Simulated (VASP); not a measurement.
# SbP5 (P-62m) in VASP: a series of runs, part 2 of 2

VASP 6.6.1. The steps go on from the part before.

**3. Single point, PBE**

This run uses another cell than the first one, of 28.95 Å³/atom.

File INCAR:

```
SYSTEM = SbP5
ALGO = Normal
EDIFF = 1E-7
ENCUT = 520
GGA = PE
ISIF = 2
ISMEAR = 0
LASPH = .TRUE.
LCHARG = .FALSE.
LREAL = .FALSE.
LWAVE = .FALSE.
NBANDS = 24
NELM = 100
PREC = Accurate
SIGMA = 0.1
```

File KPOINTS:

```
k-points
0
G
  3 3 4
  0 0 0
```

File POSCAR:

```
SbP5
1.0
    5.9752985400      0.0000000000      0.0000000000
   -2.9876492700      5.1747603300      0.0000000000
    0.0000000000      0.0000000000      5.6168289400
Sb P
1 5
Direct
    0.0000000000      0.0000000000      0.0000000000
    0.6781055900      0.0000000000      0.5000000000
    0.3218944100      0.3218944100      0.5000000000
    0.0000000000      0.6781055900      0.5000000000
    0.6666666700      0.3333333300      0.0000000000
    0.3333333300      0.6666666700      0.0000000000
```

Potentials or basis: VASP PAW PBE potentials, release 64 (Sb, P).

The run is started by

```
$ cat potpaw_PBE.64/Sb/POTCAR potpaw_PBE.64/P/POTCAR > POTCAR
$ mpirun -np 1 vasp_std > vasp.out
```

OUTCAR:

```text
SYSTEM = SbP5
   EDIFF = 1E-7
   ENCUT = 520
   GGA = PE
   ISIF = 2
   ISMEAR = 0
   LASPH = .TRUE.
   LREAL = .FALSE.
   NELM = 100
   PREC = Accurate

 ion  position               nearest neighbor table
   1  0.000  0.000  0.000-
   2  0.678  0.000  0.500-
   3  0.322  0.322  0.500-
   4  0.000  0.678  0.500-
   5  0.667  0.333  0.000-
   6  0.333  0.667  0.000-

  LATTYP: Found a hexagonal cell.
 ALAT       =     5.9752985400
 C/A-ratio  =     0.9400080854

  Lattice vectors:

 A1 = (   5.9752985400,   0.0000000000,   0.0000000000)
 A2 = (  -2.9876492700,   5.1747603300,   0.0000000000)
 A3 = (   0.0000000000,   0.0000000000,   5.6168289400)

Analysis of symmetry for initial positions (statically):
=====================================================================
 Subroutine PRICEL returns:
 Original cell was already a primitive cell.

 Routine SETGRP: Setting up the symmetry group for a
 hexagonal supercell.

 Subroutine GETGRP returns: Found 12 space group operations
 (whereof 12 operations were pure point group operations)
 out of a pool of 24 trial point group operations.

The static configuration has the point symmetry D_3h.

Analysis of symmetry for dynamics (positions and initial velocities):
=====================================================================
 Subroutine PRICEL returns:
 Original cell was already a primitive cell.

 Routine SETGRP: Setting up the symmetry group for a
 hexagonal supercell.

 Subroutine GETGRP returns: Found 12 space group operations
 (whereof 12 operations were pure point group operations)
 out of a pool of 24 trial point group operations.

The dynamic configuration has the point symmetry D_3h.

 Subroutine INISYM returns: Found 12 space group operations
[... 106 lines left out ...]
   IALGO  =     38    algorithm
   IMIX   =      4    mixing-type and parameters
     AMIX     =   0.40;   BMIX     =  1.00
     AMIX_MAG =   1.60;   BMIX_MAG =  1.00
  volume/ion in A,a.u.               =      28.95       195.34
  Fermi-wavevector in a.u.,A,eV,Ry     =   0.911734  1.722928 11.309968  0.831259
  Thomas-Fermi vector in A             =   2.036048
   LORBIT       =      0    0 simple, 1 ext, 2 COOP (PROOUT), +10 PAW based schemes
   GGA     = PE    functional components
   LHFCALC =     F    Hartree Fock is set to
   AEXX    =    0.0000 exact exchange contribution
   IVDW    =     0    specifies the selected vdW correction
   LEPSILON=     F    determine dielectric tensor
   LRPA    =     F    only Hartree local field effects (RPA)
 non-spin polarized calculation
 Gauss-broadening in eV      SIGMA  =   0.10
  energy-cutoff  :      520.00
  volume of cell :      173.68
 maximum number of plane-waves:      4704
 NGX is ok and might be reduce to    48

 number of electron      30.0000003 magnetization

 Free energy of the ion-electron system (eV)
  ---------------------------------------------------
  ext. energy  EPLUGINS =         0.00000000
  ---------------------------------------------------
  free energy    TOTEN  =       -20.77043524 eV

  energy without entropy =      -20.72412636  energy(sigma->0) =      -20.74728080

 E-fermi :   3.1112     XC(G=0):  -8.8360

 val. band max:        3.1078035535   @ k =   0.3333  -0.0000   0.2500
 cond. band min:       3.3373985758   @ k =   0.3333  -0.0000   0.2500
 fundamental gap:      0.2295950222
 Fermi energy:         3.1112069409

 k-point     1 :       0.0000    0.0000    0.0000
  band No.  band energies     occupation
      1      -8.1984      2.00000
      2      -5.9754      2.00000
      3      -5.4459      2.00000
      4      -5.4459      2.00000
      5      -5.4194      2.00000
      6      -4.8033      2.00000
[... 232 lines left out ...]
     23       5.0051      0.00000
     24       5.0051      0.00000

------------------------ aborting loop because EDIFF is reached ----------------------------------------

  FORCE on cell =-STRESS in cart. coord.  units (eV):
  Direction    XX          YY          ZZ          XY          YZ          ZX
  --------------------------------------------------------------------------------------
  -------------------------------------------------------------------------------------
  Total      -16.3675693    -16.3675693    -15.9821320      0.0000000     -0.0000000      0.0000000
  in kB     -150.9919262   -150.9919262   -147.4362404      0.0000000     -0.0000000      0.0000000
  external PRESSURE =    -149.8066976 kB  Pullay stress =       0.0000000 kB

 VOLUME and BASIS-vectors are now :
 -----------------------------------------------------------------------------
  energy-cutoff  :      520.00
  volume of cell :      173.68
      direct lattice vectors                 reciprocal lattice vectors
     5.975298540  0.000000000  0.000000000     0.167355655  0.096622832  0.000000000
    -2.987649270  5.174760330  0.000000000     0.000000000  0.193245665  0.000000000
     0.000000000  0.000000000  5.616828940     0.000000000  0.000000000  0.178036399

 POSITION                                       TOTAL-FORCE (eV/Angst)
 -----------------------------------------------------------------------------------
      0.00000      0.00000      0.00000         0.000000     -0.000000      0.000000
      4.05188      0.00000      2.80841         0.509894     -0.000000     -0.000000
      0.96171      1.66573      2.80841        -0.254947     -0.441582     -0.000000
     -2.02594      3.50903      2.80841        -0.254947      0.441582      0.000000
      2.98765      1.72492      0.00000         0.000000     -0.000000      0.000000
     -0.00000      3.44984      0.00000         0.000000     -0.000000      0.000000
 -----------------------------------------------------------------------------------
    total drift:                                0.000000      0.000000     -0.000000

  FREE ENERGIE OF THE ION-ELECTRON SYSTEM (eV)
  ---------------------------------------------------
  free  energy   TOTEN  =       -20.7704352371 eV

  energy  without entropy=      -20.7241263569  energy(sigma->0) =      -20.74728080
```

stdout:

```text
POSCAR found type information on POSCAR SbP
 POSCAR found :  2 types and       6 ions
 scaLAPACK will be used
 LDA part: xc-table for (Slater+PW92), standard interpolation
 POSCAR, INCAR and KPOINTS ok, starting setup
 FFT: planning ... GRIDC
 FFT: planning ... GRID_SOFT
 FFT: planning ... GRID
 WAVECAR not read
 entering main loop
```

Run time: 58 s. Hardware: 1 thread of Intel Xeon Platinum 8375C at 2.90GHz (Ice Lake), shared host; peak memory 0.29 GiB.

Results:

* Free energy: -20.7704 eV
* Pressure: -15.0 GPa
* Largest force: 0.510 eV/Å
* Band gap on the k mesh: zero (bands 15 and 16 overlap by 1.31 eV)

Forces on the atoms (eV/Å):
```
Sb   0.000  0.000  0.000
P    0.510  0.000  0.000
P   -0.255 -0.442  0.000
P   -0.255  0.442  0.000
P    0.000  0.000  0.000
P    0.000  0.000  0.000
```

Caveat: the k points lie up to 0.40 Å⁻¹ apart, too coarse for converged energies and pressures of a metal; spin-orbit coupling is left out, which moves the levels of the heavy elements.

The gap in the log of VASP goes by the Fermi energy; the results here count the filled bands.